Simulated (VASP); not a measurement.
Wanted: the native input for a VASP 6.6.1 run.

```yaml
Task: single point
Functional: HSE06
Potentials_or_basis: VASP PAW PBE potentials, release 64 (Ti_sv, S)
Cutoff: 400 eV
k_mesh: 6 × 6 × 4
Occupations: fermi-dirac, width 0.02 eV
Spin: no spin polarisation
Dipole_correction: no
Grid_for_exact_exchange_PRECFOCK: Normal
Further_INCAR_settings: ALGO = Normal; EDIFF = 1e-06; NBANDS = 19
Share_of_exact_exchange: 0.25
Screening_parameter: 0.2079 1/Å
```

The system is TiS2.

```
CELL_PARAMETERS angstrom
3.41060 0.00000 0.00000
-1.70530 2.95367 0.00000
0.00000 0.00000 5.73872
ATOMIC_POSITIONS crystal
Ti 0.00000 0.00000 0.00000
S 0.33333 0.66667 0.24491
S 0.66667 0.33333 0.75509
```

The input as run:

POSCAR

```
TiS2
1.0
    3.4106013999      0.0000000000      0.0000000000
   -1.7053007000      2.9536674545      0.0000000000
    0.0000000000      0.0000000000      5.7387197657
Ti S
1 2
Direct
    0.0000000000      0.0000000000      0.0000000000
    0.3333333333      0.6666666667      0.2449123526
    0.6666666667      0.3333333333      0.7550876474
```

INCAR.step1

```
SYSTEM = TiS2
  ALGO = Normal
  EDIFF = 1E-5
  ENCUT = 400
  GGA = PE
  GGA_COMPAT = .FALSE.
  ISIF = 2
  ISMEAR = -1
  LASPH = .TRUE.
  LCHARG = .FALSE.
  LREAL = .FALSE.
  LWAVE = .TRUE.
  NBANDS = 19
  NELM = 120
  PREC = Accurate
  SIGMA = 0.02
```

INCAR.step2

```
SYSTEM = TiS2
  ALGO = Normal
  EDIFF = 1E-6
  ENCUT = 400
  GGA = PE
  GGA_COMPAT = .FALSE.
  HFSCREEN = 0.2079
  ISIF = 2
  ISMEAR = -1
  ISTART = 1
  LASPH = .TRUE.
  LCHARG = .FALSE.
  LHFCALC = .TRUE.
  LREAL = .FALSE.
  LWAVE = .FALSE.
  NBANDS = 19
  NELM = 120
  PREC = Accurate
  PRECFOCK = Normal
  SIGMA = 0.02
```

KPOINTS

```
k-points
0
G
  6 6 4
  0 0 0
```

Potentials or basis: VASP PAW PBE potentials, release 64 (Ti_sv, S).

Launch:

```console
$ cat potpaw_PBE.64/Ti_sv/POTCAR potpaw_PBE.64/S/POTCAR > POTCAR
$ cp INCAR.step1 INCAR
$ mpirun -np 1 vasp_std > vasp.out
$ cp INCAR.step2 INCAR
$ mpirun -np 1 vasp_std > vasp.out
```

It gave:

The pressure is -0.4 GPa and the largest force is 0.235 eV/Å. The band gap on the k mesh is 0.60 eV (least direct gap 1.15 eV).

Caveat: the PAW data sets were made with another functional, which shifts forces and pressure a little; this functional lacks dispersion, which binds layers or chains, so the pressure and a relaxed spacing across them are unreliable.

It took 52 min on 1 thread of Oxide Virtual Turin-like Processor (shared host), peak memory 0.25 GiB.
